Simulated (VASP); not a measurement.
Wanted: the native input for a VASP 6.6.1 run.

```yaml
Task: single point
Functional: LDA
Potentials_or_basis: VASP PAW LDA potentials, release 64 (Ti_sv, H)
Cutoff: 520 eV
k_mesh: 8 × 8 × 5
Occupations: fermi-dirac, width 0.1 eV
Spin: no spin polarisation
Dipole_correction: no
Further_INCAR_settings: ALGO = Normal; EDIFF = 1e-07; NBANDS = 21
```

The structure of TiH lies in POSCAR:

```
TiH
1.0
    2.9474900000      0.0000000000      0.0000000000
    0.0000000000      2.9474900000      0.0000000000
    0.0000000000      0.0000000000      4.5681400000
Ti H
2 2
Direct
    0.5000000000      0.0339271719      0.5000000000
    0.0000000000      0.5000000000      0.0000000000
    0.0000000000      0.0000000000      0.2500000000
    0.0000000000      0.0000000000      0.7500000000
```

The input as run:

INCAR

```
SYSTEM = TiH
PREC = Accurate
ENCUT = 520
EDIFF = 1E-7
ISMEAR = -1
SIGMA = 0.1
LREAL = .FALSE.
LASPH = .TRUE.
NELM = 60
ALGO = Normal
ISIF = 2
LWAVE = .FALSE.
LCHARG = .FALSE.
GGA = CA
NBANDS = 21
```

KPOINTS

```
Automatic mesh
0
G
  8 8 5
  0 0 0
```

Potentials or basis: VASP PAW LDA potentials, release 64 (Ti_sv, H).

Command:

```sh
$ cat potpaw_LDA.64/Ti_sv/POTCAR potpaw_LDA.64/H/POTCAR > POTCAR
$ mpirun -np 1 vasp_std > vasp.out
```

Results of the run:

```json
{
  "Pressure": "-6.4 GPa",
  "Largest force": "0.333 eV/Å",
  "Band gap on the k mesh": "zero (bands 13 and 14 overlap by 0.42 eV)"
}
```

Caveat: the cell stands under tension.

Run time: 88 s on 1 thread of Intel Xeon 8259CL, on a shared host, peak memory 0.18 GiB.
